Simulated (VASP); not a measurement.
# SnO2 (Pnnm) in VASP: notebook

The runs below take SnO2 through single point, with LDA.

Program: VASP 6.6.1. These are calculated values, not measurements. Logs are shortened: lines on timing, memory, paths and dates and some standing lists are left out, and cuts for length are marked.

## 1. The cell of the first run

The typed cell holds 6 atoms: a = 4.489 Å, b = 4.489 Å, c = 3.032 Å, α = 90.00°, β = 90.00°, γ = 90.00°.

## 2. Single point, LDA

Contents of INCAR:

```
PREC     = Accurate       # precision mode
ENCUT    = 520            # plane-wave cutoff, eV
EDIFF    = 1E-6           # SCF threshold, eV
ISMEAR   = 0              # smearing method
SIGMA    = 0.05           # smearing width, eV
LREAL    = False          # projectors in reciprocal space
LASPH    = True           # aspherical terms in the spheres
NELM     = 100            # most SCF steps
ALGO     = Normal         # electronic algorithm
ISIF     = 2              # what is computed and relaxed
LWAVE    = False          # write WAVECAR
LCHARG   = False          # write CHGCAR
GGA      = CA             # functional
NBANDS   = 35             # bands
```

Contents of KPOINTS:

```
regular mesh
0
Gamma
  6 6 8
```

Contents of POSCAR:

```
SnO2
1.0
    4.4886508630      0.0000000000      0.0000000000
    0.0000000000      4.4891270938      0.0000000000
    0.0000000000      0.0000000000      3.0324378838
Sn O
2 4
Direct
    0.5000000000      0.5000000000      0.5000000000
    0.0000000000      0.0000000000      0.0000000000
    0.3059920358      0.3061675029      0.0000000000
    0.8059920358      0.1938324971      0.5000000000
    0.1940079642      0.8061675029      0.5000000000
    0.6940079642      0.6938324971      0.0000000000
```

Potentials or basis: VASP PAW LDA potentials, release 64 (Sn_d, O).

Command:

```sh
$ cat potpaw_LDA.64/Sn_d/POTCAR potpaw_LDA.64/O/POTCAR > POTCAR
$ mpirun -np 1 vasp_std > vasp.out
```

OUTCAR:

```text
PREC = Accurate
   ENCUT = 520
   EDIFF = 1E-6
   ISMEAR = 0
   LREAL = False
   LASPH = True
   NELM = 100
   ISIF = 2
   GGA = CA

 ion  position               nearest neighbor table
   1  0.500  0.500  0.500-   4 1.94   5 1.94   3 1.95   6 1.95   3 1.95   6 1.95   2 3.52   2 3.52
                             2 3.52   2 3.52   2 3.52   2 3.52   2 3.52   2 3.52
   2  0.000  0.000  0.000-   3 1.94   6 1.94   5 1.95   4 1.95   4 1.95   5 1.95   1 3.52   1 3.52
                             1 3.52   1 3.52   1 3.52   1 3.52   1 3.52   1 3.52
   3  0.306  0.306  0.000-   2 1.94   1 1.95   1 1.95
   4  0.806  0.194  0.500-   1 1.94   2 1.95   2 1.95
   5  0.194  0.806  0.500-   1 1.94   2 1.95   2 1.95
   6  0.694  0.694  0.000-   2 1.94   1 1.95   1 1.95

  LATTYP: Found a simple orthorhombic cell.
 ALAT       =     3.0324378838
 B/A-ratio  =     1.4802119730
 C/A-ratio  =     1.4803690185

  Lattice vectors:

 A1 = (   0.0000000000,   0.0000000000,   3.0324378838)
 A2 = (   4.4886508630,   0.0000000000,   0.0000000000)
 A3 = (   0.0000000000,   4.4891270938,   0.0000000000)

Analysis of symmetry for initial positions (statically):
=====================================================================
 Subroutine PRICEL returns:
 Original cell was already a primitive cell.

 Routine SETGRP: Setting up the symmetry group for a
 simple orthorhombic supercell.

 Subroutine GETGRP returns: Found  8 space group operations
 (whereof  4 operations were pure point group operations)
 out of a pool of  8 trial point group operations.

The static configuration has the point symmetry C_2h.
 The point group associated with its full space group is D_2h.

Analysis of symmetry for dynamics (positions and initial velocities):
=====================================================================
 Subroutine PRICEL returns:
 Original cell was already a primitive cell.

 Routine SETGRP: Setting up the symmetry group for a
 simple orthorhombic supercell.

 Subroutine GETGRP returns: Found  8 space group operations
 (whereof  4 operations were pure point group operations)
 out of a pool of  8 trial point group operations.

The dynamic configuration has the point symmetry C_2h.
 The point group associated with its full space group is D_2h.

 Subroutine INISYM returns: Found  8 space group operations
 (whereof  4 operations are pure point group operations),
 and found     1 'primitive' translations

----------------------------------------------------------------------------------------

                                     Primitive cell

  volume of cell :      61.1040

  direct lattice vectors                    reciprocal lattice vectors
     4.488650863  0.000000000  0.000000000     0.222784090  0.000000000  0.000000000
     0.000000000  4.489127094  0.000000000     0.000000000  0.222760456  0.000000000
     0.000000000  0.000000000  3.032437884     0.000000000  0.000000000  0.329767678

  length of vectors
     4.488650863  4.489127094  3.032437884     0.222784090  0.222760456  0.329767678

  position of ions in fractional coordinates (direct lattice)
     0.500000000  0.500000000  0.500000000
     0.000000000  0.000000000  0.000000000
     0.305992036  0.306167503  0.000000000
     0.805992036  0.193832497  0.500000000
     0.194007964  0.806167503  0.500000000
     0.694007964  0.693832497  0.000000000

  ion indices of the primitive-cell ions
   primitive index   ion index
                 1           1
                 2           2
                 3           3
                 4           4
                 5           5
                 6           6

----------------------------------------------------------------------------------------

 KPOINTS: regular mesh

Automatic generation of k-mesh.
 Grid dimensions read from file:
 generate k-points for:    6    6    8

 Generating k-lattice:

  Cartesian coordinates                     Fractional coordinates (reciprocal lattice)
     0.037130682  0.000000000  0.000000000     0.166666667  0.000000000  0.000000000
     0.000000000  0.037126743  0.000000000     0.000000000  0.166666667  0.000000000
     0.000000000  0.000000000  0.041220960     0.000000000  0.000000000  0.125000000

  Length of vectors
     0.037130682  0.037126743  0.041220960

  Shift w.r.t. Gamma in fractional coordinates (k-lattice)
     0.000000000  0.000000000  0.000000000

 Subroutine IBZKPT returns following result:
 ===========================================

 Found     80 irreducible k-points:

 Following reciprocal coordinates:
            Coordinates               Weight
  0.000000  0.000000  0.000000      1.000000
  0.166667  0.000000  0.000000      2.000000
  0.333333  0.000000  0.000000      2.000000
  0.500000  0.000000  0.000000      1.000000
  0.000000  0.166667  0.000000      2.000000
  0.166667  0.166667  0.000000      4.000000
[... 16 lines left out ...]
  0.333333  0.166667  0.125000      8.000000
  0.500000  0.166667  0.125000      4.000000
 [... further k-points ...]
   k-points           NKPTS =     80   k-points in BZ     NKDIM =     80   number of bands    NBANDS=     35
   number of dos      NEDOS =    301   number of ions     NIONS =      6
   total plane-waves  NPLWV =  31104
   dimension x,y,z NGX =    36 NGY =   36 NGZ =   24
   dimension x,y,z NGXF=    72 NGYF=   72 NGZF=   48
   ions per type =               2   4
   NGX,Y,Z   is equivalent  to a cutoff of  13.33, 13.33, 13.16 a.u.
   NGXF,Y,Z  is equivalent  to a cutoff of  26.67, 26.66, 26.31 a.u.
 SYSTEM =  unknown system
   PREC   = accura    normal or accurate (medium, high low for compatibility)
   ISTART =      0    job   : 0-new  1-cont  2-samecut
   ICHARG =      2    charge: 1-file 2-atom 10-const
   ISPIN  =      1    spin polarized calculation?
   LNONCOLLINEAR =      F non collinear calculations
   LSORBIT =      F    spin-orbit coupling
   LASPH  =      T    aspherical Exc in radial PAW
   ENCUT  =  520.0 eV  38.22 Ry    6.18 a.u.   8.35  8.35  5.64*2*pi/ulx,y,z
   NELM   =    100;   NELMIN=  2; NELMDL= -5     # of ELM steps
   EDIFF  = 0.1E-05   stopping-criterion for ELM
   LREAL  =      F    real-space projection
   EDIFFG = 0.1E-04   stopping-criterion for IOM
   NSW    =      0    number of steps for IOM
   IBRION =     -1    ionic relax: 0-MD 1-quasi-New 2-CG
   NFREE  =      0    steps in history (QN), initial steepest desc. (CG)
   ISIF   =      2    stress and relaxation
   ISYM   =      2    0-nonsym 1-usesym 2-fastsym
   POTIM  = 0.5000    time-step for ionic-motion
   TEBEG  =    0.0;   TEEND  =   0.0 temperature during run
   PSTRESS=    0.0 pullay stress
   NELECT =      52.0000    total number of electrons
   NUPDOWN=      -1.0000    fix difference up-down
   EMIN   =  10.00;   EMAX   =-10.00  energy-range for DOS
   EFERMI =   0.00;   METHOD = LEGACY
   ISMEAR =     0;   SIGMA  =   0.05  broadening in eV -4-tet -1-fermi 0-gaus
   EFERMI_NEDOS =   21; number of points for ismear=-14 and -15
   IALGO  =     38    algorithm
   IMIX   =      4    mixing-type and parameters
     AMIX     =   0.40;   BMIX     =  1.00
     AMIX_MAG =   1.60;   BMIX_MAG =  1.00
  volume/ion in A,a.u.               =      10.18        68.73
  Fermi-wavevector in a.u.,A,eV,Ry     =   1.551384  2.931691 32.746411  2.406793
  Thomas-Fermi vector in A             =   2.655911
   LORBIT       =      0    0 simple, 1 ext, 2 COOP (PROOUT), +10 PAW based schemes
   GGA     = CA    functional components
   LHFCALC =     F    Hartree Fock is set to
   AEXX    =    0.0000 exact exchange contribution
   IVDW    =     0    specifies the selected vdW correction
   LEPSILON=     F    determine dielectric tensor
   LRPA    =     F    only Hartree local field effects (RPA)
 non-spin polarized calculation
 Gauss-broadening in eV      SIGMA  =   0.05
  energy-cutoff  :      520.00
  volume of cell :       61.10
 maximum number of plane-waves:      1671
 NGX is ok and might be reduce to    36

 number of electron      52.0000013 magnetization

 Free energy of the ion-electron system (eV)
  ---------------------------------------------------
  ext. energy  EPLUGINS =         0.00000000
  ---------------------------------------------------
  free energy    TOTEN  =       -40.89139607 eV

  energy without entropy =      -40.89139607  energy(sigma->0) =      -40.89139607

 E-fermi :   8.0780     XC(G=0): -12.6505

 val. band max:        7.8723473102   @ k =   0.0000   0.0000   0.0000
 cond. band min:      11.0378956235   @ k =   0.0000   0.0000   0.0000
 fundamental gap:      3.1655483133
 Fermi energy:         8.0780419594

 k-point     1 :       0.0000    0.0000    0.0000
  band No.  band energies     occupation
      1     -13.5550      2.00000
      2     -12.7202      2.00000
      3     -11.8730      2.00000
      4     -11.7873      2.00000
      5     -11.7672      2.00000
      6     -11.7672      2.00000
[... 27 lines left out ...]
     34      21.7799      0.00000
     35      21.8013      0.00000

 k-point     2 :       0.1667    0.0000    0.0000
  band No.  band energies     occupation
      1     -13.4977      2.00000
      2     -12.7007      2.00000
      3     -11.9714      2.00000
      4     -11.7962      2.00000
      5     -11.7634      2.00000
      6     -11.7631      2.00000
[... 27 lines left out ...]
     34      21.6038      0.00000
     35      21.6324      0.00000

 k-point     3 :       0.3333    0.0000    0.0000
  band No.  band energies     occupation
      1     -13.3297      2.00000
      2     -12.7980      2.00000
      3     -12.0247      2.00000
      4     -11.8308      2.00000
      5     -11.7553      2.00000
      6     -11.7547      2.00000
[... 27 lines left out ...]
     34      21.0878      0.00000
     35      21.3439      0.00000
[... 723 lines left out ...]
 k-point    23 :       0.3333    0.1667    0.1250
  band No.  band energies     occupation
      1     -13.2419      2.00000
      2     -12.7759      2.00000
      3     -12.2480      2.00000
      4     -12.1039      2.00000
      5     -11.7148      2.00000
      6     -11.6466      2.00000
[... 27 lines left out ...]
     34      21.0148      0.00000
     35      21.2470      0.00000

 k-point    24 :       0.5000    0.1667    0.1250
  band No.  band energies     occupation
      1     -13.0413      2.00000
      2     -13.0413      2.00000
      3     -12.1617      2.00000
      4     -12.1617      2.00000
      5     -11.6747      2.00000
      6     -11.6747      2.00000
[... 27 lines left out ...]
     34      20.6814      0.00000
     35      21.8904      0.00000

 [... further k-points ...]

------------------------ aborting loop because EDIFF is reached ----------------------------------------

  FORCE on cell =-STRESS in cart. coord.  units (eV):
  Direction    XX          YY          ZZ          XY          YZ          ZX
  --------------------------------------------------------------------------------------
  -------------------------------------------------------------------------------------
  Total       16.9628469     16.9624041     22.1273014      0.0000000      0.0000000      0.0000000
  in kB      444.7742992    444.7626896    580.1888694      0.0000000      0.0000000      0.0000000
  external PRESSURE =     489.9086194 kB  Pullay stress =       0.0000000 kB

 VOLUME and BASIS-vectors are now :
 -----------------------------------------------------------------------------
  energy-cutoff  :      520.00
  volume of cell :       61.10
      direct lattice vectors                 reciprocal lattice vectors
     4.488650863  0.000000000  0.000000000     0.222784090  0.000000000  0.000000000
     0.000000000  4.489127094  0.000000000     0.000000000  0.222760456  0.000000000
     0.000000000  0.000000000  3.032437884     0.000000000  0.000000000  0.329767678

 POSITION                                       TOTAL-FORCE (eV/Angst)
 -----------------------------------------------------------------------------------
      2.24433      2.24456      1.51622         0.000000      0.000000      0.000000
      0.00000      0.00000      0.00000         0.000000      0.000000      0.000000
      1.37349      1.37442      0.00000        -0.472820     -0.471142     -0.000000
      3.61782      0.87014      1.51622        -0.472820      0.471142      0.000000
      0.87083      3.61899      1.51622         0.472820     -0.471142      0.000000
      3.11516      3.11470      0.00000         0.472820      0.471142      0.000000
 -----------------------------------------------------------------------------------
    total drift:                                0.000000     -0.000000      0.000000

  FREE ENERGIE OF THE ION-ELECTRON SYSTEM (eV)
  ---------------------------------------------------
  free  energy   TOTEN  =       -40.8913960670 eV

  energy  without entropy=      -40.8913960670  energy(sigma->0) =      -40.89139607
```

Run time: 99 s. Hardware: 1 thread of Intel Xeon 8481C, shared host; peak memory 0.25 GiB.

Results:

- Free energy: -40.8914 eV
- Pressure: 49.0 GPa
- Largest force: 0.667 eV/Å
- Band gap on the k mesh: 3.17 eV

Forces on the atoms (eV/Å):
```
Sn   0.000  0.000  0.000
Sn   0.000  0.000  0.000
O   -0.473 -0.471  0.000
O   -0.473  0.471  0.000
O    0.473 -0.471  0.000
O    0.473  0.471  0.000
```

Stress tensor (GPa, compression positive):
```
44.48  0.00  0.00
 0.00 44.48  0.00
 0.00  0.00 58.02
```

Levels at points of the mesh, in eV from the valence-band top:
```tsv
k point	band 22	band 23	band 24	band 25	band 26	band 27	band 28	band 29	band 30	band 31
(0.00, 0.00, 0.00)	-1.10	-1.10	-0.95	-0.95	0.00	3.17	6.94	6.94	7.37	10.93
(0.50, 0.00, 0.00)	-2.16	-1.10	-1.10	-0.73	-0.73	6.16	6.16	7.74	7.74	12.50
(0.00, 0.50, 0.00)	-2.16	-1.10	-1.10	-0.73	-0.73	6.16	6.16	7.75	7.75	12.50
(0.50, 0.50, 0.00)	-2.37	-1.21	-1.21	-1.07	-1.07	6.61	6.61	8.50	8.50	12.33
(0.00, 0.00, 0.50)	-2.74	-2.17	-2.17	-1.51	-1.51	8.08	8.08	10.62	10.62	11.59
(0.50, 0.00, 0.50)	-1.98	-1.43	-1.43	-0.47	-0.47	8.42	8.42	9.23	9.23	12.25
(0.00, 0.50, 0.50)	-1.98	-1.44	-1.44	-0.47	-0.47	8.42	8.42	9.22	9.22	12.25
(0.50, 0.50, 0.50)	-2.34	-1.15	-1.15	-1.04	-1.04	6.45	6.45	9.35	9.35	12.25
```

Caveat: the stress differs along the axes, from 44 to 58 GPa; spin-orbit coupling is left out, which moves the levels of the heavy elements.

## 3. Single point, LDA (atoms shifted along a free coordinate)

Contents of INCAR:

```
PREC = Accurate ; ENCUT = 520
EDIFF = 1E-6 ; ISMEAR = 0
SIGMA = 0.05 ; LREAL = F
LASPH = T ; NELM = 60
ALGO = Normal ; ISIF = 2
LWAVE = F ; LCHARG = F
GGA = CA ; NBANDS = 35
```

Contents of KPOINTS:

```
Automatic mesh
0
Gamma
  6 6 8
```

Contents of POSCAR:

```
SnO2
1.0
    4.4886508630      0.0000000000      0.0000000000
    0.0000000000      4.4891270938      0.0000000000
    0.0000000000      0.0000000000      3.0324378838
Sn O
2 4
Direct
    0.5000000000      0.5000000000      0.5000000000
    0.0000000000      0.0000000000      0.0000000000
    0.3059920358      0.3407603117      0.0000000000
    0.8059920358      0.1592396883      0.5000000000
    0.1940079642      0.8407603117      0.5000000000
    0.6940079642      0.6592396883      0.0000000000
```

Potentials or basis: VASP PAW LDA potentials, release 64 (Sn_d, O).

Command:

```sh
$ cat potpaw_LDA.64/Sn_d/POTCAR potpaw_LDA.64/O/POTCAR > POTCAR
$ mpirun -np 1 vasp_std > vasp.out
```

Wall time 96 s (1 thread of Intel Xeon 8481C, shared host); peak memory 0.25 GiB.

The run converged. Its results:

```
Free energy            : -39.7161 eV
Pressure               : 58.9 GPa
Largest force          : 5.074 eV/Å
Band gap on the k mesh : 3.39 eV
```

Forces in eV/Å, atoms in the order of the input:
```
Sn   0.000  0.000  0.000
Sn   0.000  0.000  0.000
O   -3.876 -3.275  0.000
O   -3.876  3.275  0.000
O    3.876 -3.275  0.000
O    3.876  3.275  0.000
```

Stress tensor (GPa, compression positive):
```
50.56  0.00  0.00
 0.00 41.03  0.00
 0.00  0.00 85.07
```

Levels at points of the mesh, in eV from the valence-band top:
| k point | band 22 | band 23 | band 24 | band 25 | band 26 | band 27 | band 28 | band 29 | band 30 | band 31 |
| --- | --- | --- | --- | --- | --- | --- | --- | --- | --- | --- |
| (0.00, 0.00, 0.00) | -0.86 | -0.75 | -0.72 | -0.71 | 0.00 | 3.39 | 6.82 | 7.27 | 7.41 | 11.99 |
| (0.50, 0.00, 0.00) | -1.48 | -0.81 | -0.81 | -0.64 | -0.64 | 6.06 | 6.06 | 7.19 | 7.19 | 11.94 |
| (0.00, 0.50, 0.00) | -1.93 | -0.80 | -0.80 | -0.80 | -0.80 | 6.24 | 6.24 | 7.97 | 7.97 | 12.00 |
| (0.50, 0.50, 0.00) | -1.62 | -0.93 | -0.93 | -0.89 | -0.89 | 6.23 | 6.23 | 8.24 | 8.24 | 11.98 |
| (0.00, 0.00, 0.50) | -2.12 | -2.00 | -2.00 | -1.37 | -1.37 | 8.61 | 8.61 | 10.27 | 10.27 | 11.04 |
| (0.50, 0.00, 0.50) | -2.14 | -1.28 | -1.28 | -0.19 | -0.19 | 9.00 | 9.00 | 9.01 | 9.01 | 11.11 |
| (0.00, 0.50, 0.50) | -1.65 | -1.45 | -1.45 | -0.10 | -0.10 | 8.78 | 8.78 | 8.92 | 8.92 | 11.77 |
| (0.50, 0.50, 0.50) | -1.90 | -1.34 | -1.34 | -0.95 | -0.95 | 7.61 | 7.61 | 8.95 | 8.95 | 11.88 |

Caveat: the cell differs from its parent crystal (atoms shifted along a free coordinate); the stress differs along the axes, from 41 to 85 GPa; spin-orbit coupling is left out, which moves the levels of the heavy elements; forces of over 1 eV/Å act on the atoms, so gaps and moduli don't describe the material at rest.

(Continued in part 2 of 2.)
